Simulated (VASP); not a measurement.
RbHoBr4:

```
CELL_PARAMETERS angstrom
4.61048 0.00000 0.00000
-2.30524 3.99279 0.00000
0.00000 0.00000 10.11452
ATOMIC_POSITIONS crystal
Rb 0.00000 0.00000 0.00000
Ho 0.00000 0.00000 0.50000
Br 0.33333 0.66667 0.76643
Br 0.33333 0.66667 0.23357
Br 0.66667 0.33333 0.76643
Br 0.66667 0.33333 0.23357
```

The cell was generated, and may not be a known phase.

| Quantity | Value |
| --- | --- |
| Program | VASP 6.6.1 |
| Task | relaxation of cell and atoms |
| Functional | PBE |
| Potentials or basis | VASP PAW PBE potentials, release 64 (Rb_sv, Ho_3, Br), 4f in core |
| Cutoff | 500 eV |
| k mesh | 6 × 6 × 2 |
| Occupations | gaussian, width 0.1 eV |
| Spin | no spin polarisation |

At the start: pressure 7.4 GPa; volume 31.03 Å³/atom.

Task: Where does the relaxation end?

Result: Over 17 steps the energy falls by 1002.3 meV/atom and the volume is 32.20 Å³/atom (+3.8 %); space group P6/mmm (No. 191, to 0.1 Å) before and after.

The path:
| step | energy change (eV) | largest force (eV/Å) | pressure (GPa) | volume (Å³) |
| --- | --- | --- | --- | --- |
| 1 | 0.0000 | 0.3628 | 7.37 | 186.20 |
| 2 | -2.2042 | 0.8676 | -0.60 | 225.84 |
| 3 | -2.6556 | 1.0592 | -2.76 | 248.84 |
| 4 | -2.7077 | 1.0643 | -3.32 | 258.19 |
| 5 | -3.9341 | 0.9576 | -4.45 | 242.73 |
| 6 | -4.0309 | 0.8910 | -4.58 | 238.79 |
| 7 | -5.3179 | 0.7941 | -1.95 | 190.41 |
| 8 | -5.4491 | 0.6414 | 0.53 | 174.22 |
| 9 | -5.6655 | 0.6075 | 1.26 | 173.98 |
| 10 | -5.7096 | 0.6037 | 2.01 | 173.60 |
| 11 | -5.8659 | 0.4575 | 0.78 | 181.14 |
| 12 | -5.9728 | 0.2488 | -0.65 | 193.26 |
| 13 | -5.9765 | 0.2102 | -0.87 | 195.68 |
| 14 | -6.0076 | 0.0817 | -0.31 | 193.90 |
| 15 | -6.0134 | 0.0064 | 0.06 | 192.79 |
| 16 | -6.0134 | 0.0109 | 0.09 | 192.73 |
| 17 | -6.0139 | 0.0038 | 0.07 | 193.20 |

Final structure:
```xyz
6
Lattice="5.2444 0.0000 0.0000 -2.6222 4.5418 0.0000 0.0000 0.0000 8.1111" Properties=species:S:1:pos:R:3 pbc="T T T"
Rb    0.0000    0.0000    8.1111
Ho   -2.6222    4.5418    4.0555
Br    0.0000    3.0279    5.7049
Br    0.0000    3.0279    2.4062
Br    2.6222    1.5139    5.7049
Br    2.6222    1.5139    2.4062
```

Caveat: a cell axis changed by over 15 % at a fixed basis, so the end point is rough.

Timing: the PBE cell relaxation behind this (6 atoms in its input) took 28 min on one MPI rank of AMD EPYC 7R13 (Zen 3). The command was `mpirun -np 1 vasp_std > vasp.out`. The host was shared with other jobs, which can slow a run.
